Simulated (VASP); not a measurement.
# Mg (Fmmm) in VASP: further runs, part 2 of 2

VASP 6.6.1. Earlier steps stand in the parts before.

## (3) Single point, PBE (atoms taken out, then relaxed in part)

Contents of INCAR:

```
PREC = Accurate
ENCUT = 520
EDIFF = 1E-6
ISMEAR = 0
SIGMA = 0.1
LREAL = F
LASPH = T
NELM = 80
ALGO = Fast
ISIF = 2
LWAVE = F
LCHARG = F
GGA = PE
NBANDS = 12
```

Contents of KPOINTS:

```
Automatic mesh
0
Gamma
  12 12 8
```

Contents of POSCAR:

```
Mg
1.0
    5.7608930875     -1.6133057350      0.0000000000
    5.7608930875      1.6133057350      0.0000000000
    0.0000000000      0.0000000000      5.2604230449
Mg
4
Direct
    0.3838527994      0.8838604149      0.7500000000
    0.1161395851      0.6161472006      0.7500000000
    0.8838604149      0.3838527994      0.2500000000
    0.6161472006      0.1161395851      0.2500000000
```

Potentials or basis: VASP PAW PBE potentials, release 64 (Mg).

Command:

```
> cat potpaw_PBE.64/Mg/POTCAR > POTCAR
> mpirun -np 1 vasp_std > vasp.out
```

OUTCAR:

```text
PREC = Accurate
   ENCUT = 520
   EDIFF = 1E-6
   ISMEAR = 0
   LREAL = F
   LASPH = T
   NELM = 80
   ISIF = 2
   GGA = PE

 ion  position               nearest neighbor table
   1  0.384  0.884  0.750-   2 3.08   3 3.09   3 3.09   3 3.09   3 3.09   2 3.13   2 3.13
   2  0.116  0.616  0.750-   1 3.08   4 3.09   4 3.09   4 3.09   4 3.09   1 3.13   1 3.13
   3  0.884  0.384  0.250-   4 3.08   1 3.09   1 3.09   1 3.09   1 3.09   4 3.13   4 3.13
   4  0.616  0.116  0.250-   3 3.08   2 3.09   2 3.09   2 3.09   2 3.09   3 3.13   3 3.13

  LATTYP: Found a base centered orthorhombic cell.
[... 558 lines left out ...]

 [... further k-points ...]
[... 5 lines left out ...]
  --------------------------------------------------------------------------------------
  -------------------------------------------------------------------------------------
  Total       -0.0435069     -0.0774229     -0.0174126      0.0000000      0.0000000      0.0000000
  in kB       -0.7128723     -1.2685948     -0.2853097      0.0000000      0.0000000      0.0000000
  external PRESSURE =      -0.7555923 kB  Pullay stress =       0.0000000 kB

 VOLUME and BASIS-vectors are now :
 -----------------------------------------------------------------------------
  energy-cutoff  :      520.00
  volume of cell :       97.78
      direct lattice vectors                 reciprocal lattice vectors
     5.760893088 -1.613305735  0.000000000     0.086792098 -0.309922657  0.000000000
     5.760893088  1.613305735  0.000000000     0.086792098  0.309922657  0.000000000
     0.000000000  0.000000000  5.260423045     0.000000000  0.000000000  0.190098779

 POSITION                                       TOTAL-FORCE (eV/Angst)
 -----------------------------------------------------------------------------------
      7.30316      0.80667      3.94532         0.002870     -0.000029      0.000000
      4.21863      0.80667      3.94532        -0.002870     -0.000029      0.000000
      7.30316     -0.80667      1.31511         0.002870      0.000029     -0.000000
      4.21863     -0.80667      1.31511        -0.002870      0.000029     -0.000000
 -----------------------------------------------------------------------------------
    total drift:                                0.000000      0.000000      0.000000

  FREE ENERGIE OF THE ION-ELECTRON SYSTEM (eV)
  ---------------------------------------------------
  free  energy   TOTEN  =        -5.4672607815 eV

  energy  without entropy=       -5.4575438480  energy(sigma->0) =       -5.46240231
```

OSZICAR:

```text
N       E                     dE             d eps       ncg     rms          rms(c)
DAV:   1     0.343043912842E+01    0.34304E+01   -0.23941E+03  5160   0.473E+02
DAV:   2    -0.526027251804E+01   -0.86907E+01   -0.83136E+01  6504   0.520E+01
DAV:   3    -0.551519928415E+01   -0.25493E+00   -0.25120E+00  6744   0.682E+00
DAV:   4    -0.551657034527E+01   -0.13711E-02   -0.13708E-02  6016   0.585E-01
DAV:   5    -0.551658461354E+01   -0.14268E-04   -0.14268E-04  6488   0.632E-02    0.133E+00
RMM:   6    -0.548621175726E+01    0.30373E-01   -0.80666E-03  5211   0.358E-01    0.830E-01
RMM:   7    -0.546898013977E+01    0.17232E-01   -0.82753E-03  5484   0.480E-01    0.174E-01
RMM:   8    -0.546725347786E+01    0.17267E-02   -0.10907E-03  5421   0.190E-01    0.182E-02
RMM:   9    -0.546725554547E+01   -0.20676E-05   -0.55688E-05  5816   0.480E-02    0.890E-03
RMM:  10    -0.546726092994E+01   -0.53845E-05   -0.59723E-06  5933   0.149E-02    0.677E-04
RMM:  11    -0.546726078152E+01    0.14843E-06   -0.10063E-06  4896   0.593E-03
   1 F= -.54672608E+01 E0= -.54624023E+01  d E =-.971693E-02
```

stdout:

```text
POSCAR found type information on POSCAR Mg
 POSCAR found :  1 types and       4 ions
 scaLAPACK will be used
 LDA part: xc-table for (Slater+PW92), standard interpolation
 POSCAR, INCAR and KPOINTS ok, starting setup
 FFT: planning ... GRIDC
 FFT: planning ... GRID_SOFT
 FFT: planning ... GRID
 WAVECAR not read
 entering main loop
```

It took 2.2 min on 1 thread of Intel Xeon 6975P-C (Granite Rapids), shared host; peak memory 0.43 GiB.

What came out:

```yaml
Free_energy: -5.4673 eV
Pressure: -0.1 GPa
Band_gap_on_the_k_mesh: zero (bands 4 and 5 overlap by 2.57 eV)
```

Forces on the atoms (eV/Å):
```
Mg   0.003  0.000  0.000
Mg  -0.003  0.000  0.000
Mg   0.003  0.000  0.000
Mg  -0.003  0.000  0.000
```

Caveat: the cell differs from its parent crystal (atoms taken out, then relaxed in part).

## (4) Relaxation of cell and atoms, PBE (atoms taken out)

Contents of INCAR:

```
SYSTEM = Mg
ALGO = Fast ; EDIFF = 1E-6
EDIFFG = -0.02 ; ENCUT = 600
GGA = PE ; IBRION = 2
ISIF = 3 ; ISMEAR = 0
LASPH = .True. ; LCHARG = .False.
LREAL = .False. ; LWAVE = .False.
NELM = 60 ; NSW = 80
PREC = Accurate ; SIGMA = 0.1
```

Contents of KPOINTS:

```
k-points
0
Gamma
  12 12 8
  0 0 0
```

Contents of POSCAR:

```
Mg
1.0
    5.7391277847     -1.6224630024      0.0000000000
    5.7391277847      1.6224630024      0.0000000000
    0.0000000000      0.0000000000      5.2630303615
Mg
4
Direct
    0.3842690838      0.8842385057      0.7500000000
    0.1157614943      0.6157309162      0.7500000000
    0.8842385057      0.3842690838      0.2500000000
    0.6157309162      0.1157614943      0.2500000000
```

Command:

```
> cat potpaw_PBE.64/Mg/POTCAR > POTCAR
> mpirun -np 1 vasp_std > vasp.out
```

Run time: 3.8 min. Hardware: 1 thread of Intel Xeon 6975P-C (Granite Rapids), shared host; peak memory 0.45 GiB.

Results (log left out):

| Item | Value |
| --- | --- |
| Free energy | -5.4672 eV |
| Relaxed volume | 24.34 Å³/atom |
| Relaxed cell | a = 5.966 Å, b = 5.966 Å, c = 5.247 Å, α = 90.00°, β = 90.00°, γ = 31.43° |
| Space group after relaxing (to 0.1 Å) | Fmmm (No. 69) |
| Energy gained by relaxing | 0.2 meV/atom |
| Ionic steps | 3 |
| Pressure after relaxing | 0.1 GPa |
| Largest force after relaxing | 0.012 eV/Å |
| Band gap on the k mesh | zero (bands 4 and 5 overlap by 2.55 eV) |

Forces on the atoms (eV/Å):
```
Mg  -0.012  0.000  0.000
Mg   0.012  0.000  0.000
Mg  -0.012  0.000  0.000
Mg   0.012  0.000  0.000
```

Stress tensor (GPa, compression positive):
```
 0.09  0.00  0.00
 0.00 -0.04  0.00
 0.00  0.00  0.11
```

Step by step:
```
step  energy change (eV)  largest force (eV/Å)  pressure (GPa)  volume (Å³)
   1              0.0000                0.0128           -0.16        98.01
   2             -0.0005                0.0124           -0.05        97.67
   3             -0.0006                0.0121            0.06        97.37
```

Final structure:
```
Mg
1.0
     5.74303   -1.61568    0.00000
     5.74303    1.61568    0.00000
     0.00000    0.00000    5.24703
Mg
4
Direct
  0.38416 0.88414 0.75000
  0.11586 0.61584 0.75000
  0.88414 0.38416 0.25000
  0.61584 0.11586 0.25000
```

Levels at points of the mesh, in eV from the Fermi level:
```tsv
k point	band 1	band 2	band 3	band 4	band 5	band 6	band 7	band 8
(0.00, 0.00, 0.00)	-6.70	-2.29	-2.07	-1.56	-1.14	2.20	2.75	3.31
(0.50, 0.00, 0.00)	-2.90	-2.90	-0.66	-0.66	2.00	2.00	2.35	2.35
(0.50, 0.50, 0.00)	-5.84	-5.24	-0.79	-0.29	-0.19	0.29	3.05	3.25
(0.00, 0.00, 0.50)	-5.34	-5.34	-0.96	-0.96	-0.80	-0.80	4.99	4.99
(0.50, 0.00, 0.50)	-1.68	-1.68	-1.50	-1.50	0.36	0.36	1.09	1.09
(0.50, 0.50, 0.50)	-4.49	-4.49	-3.89	-3.89	4.15	4.15	4.30	4.30
```

Caveat: the cell differs from its parent crystal (atoms taken out).

## (5) Overview

| task | cell | k mesh | cutoff (eV) | gap on the mesh (eV) | pressure (GPa) |
| --- | --- | --- | --- | --- | --- |
| single point | a = 5.964, b = 5.964, c = 5.263 Å, angles 90.0, 90.0, 31.6°, 4 atoms, atomic positions A | 8 × 8 × 8 | 520 | none | -0.1 |
| single point | a = 5.983, b = 5.983, c = 5.260 Å, angles 90.0, 90.0, 31.3°, 4 atoms, atomic positions B | 12 × 12 × 8 | 520 | none | -0.1 |
| relaxation of cell and atoms | relaxed from a = 5.964, b = 5.964, c = 5.263 Å, angles 90.0, 90.0, 31.6°, 4 atoms, atomic positions A | 12 × 12 × 8 | 600 | none | 0.1 |

Alike in all rows: level PBE; potentials or basis VASP PAW PBE potentials, release 64 (Mg); no spin polarisation; smearing gaussian 0.1 eV.

Total energies depend on the potentials used, so only differences within one code and one set of settings carry meaning.
